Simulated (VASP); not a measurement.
Here is a VASP 6.6.1 calculation.

Contents of INCAR:

```
SYSTEM = ZnCd2Te3
ALGO = Normal
EDIFF = 1E-6
ENCUT = 500
GGA = PS
GGA_COMPAT = .False.
ISIF = 2
ISMEAR = -1
LASPH = .True.
LCHARG = .False.
LREAL = .False.
LWAVE = .False.
NBANDS = 36
NELM = 120
PREC = Accurate
SIGMA = 0.05
```

File KPOINTS:

```
k-points
0
Gamma
  4 4 6
  0 0 0
```

Contents of POSCAR:

```
ZnCd2Te3
1.0
    3.5893928792     -6.1139287365     -0.3903381955
    3.5848294995      6.1227846573      0.3933264220
    0.0007864175      0.1536065890      4.1648343745
Zn Cd Te
1 2 3
Direct
    0.0410196427      0.0437690400      0.4217719888
    0.7061391205      0.4216477327     -0.0410012895
    0.4197587742      0.7066099422     -0.1268334283
    0.0935440391      0.8087535219     -0.0861394427
    0.8072124017      0.0939576447     -0.0747859658
    0.4165718416      0.4177301989      0.4172874646
```

Potentials or basis: VASP PAW PBE potentials, release 64 (Zn, Cd, Te).

Launch:

```sh
$ cat potpaw_PBE.64/Zn/POTCAR potpaw_PBE.64/Cd/POTCAR potpaw_PBE.64/Te/POTCAR > POTCAR
$ mpirun -np 1 vasp_std > vasp.out
```

Question: What does it give for the largest force?

Answer: 0.020 eV/Å.

Question: Predict the pressure.

Answer: 0.1 GPa.

Question: Predict the band gap on the k mesh.

Answer: 0.39 eV (least direct gap 0.49 eV).

Forces in eV/Å, atoms in the order of the input:
```
Zn   0.001 -0.001  0.000
Cd  -0.004  0.001  0.005
Cd  -0.003 -0.002 -0.005
Te   0.011  0.015  0.008
Te   0.010 -0.013 -0.008
Te  -0.015  0.000 -0.001
```

Caveat: semilocal functionals underestimate gaps, and a narrow one can read as zero; the PAW data sets were made with another functional, which shifts forces and pressure a little; spin-orbit coupling is left out, which moves the levels of the heavy elements. A k mesh can miss the band edges.

Cost: the PBEsol single point behind this (6 atoms in its input) took 6.5 min of wall time on one MPI rank of virtual AMD Turin. The host was shared, so the time is rough.
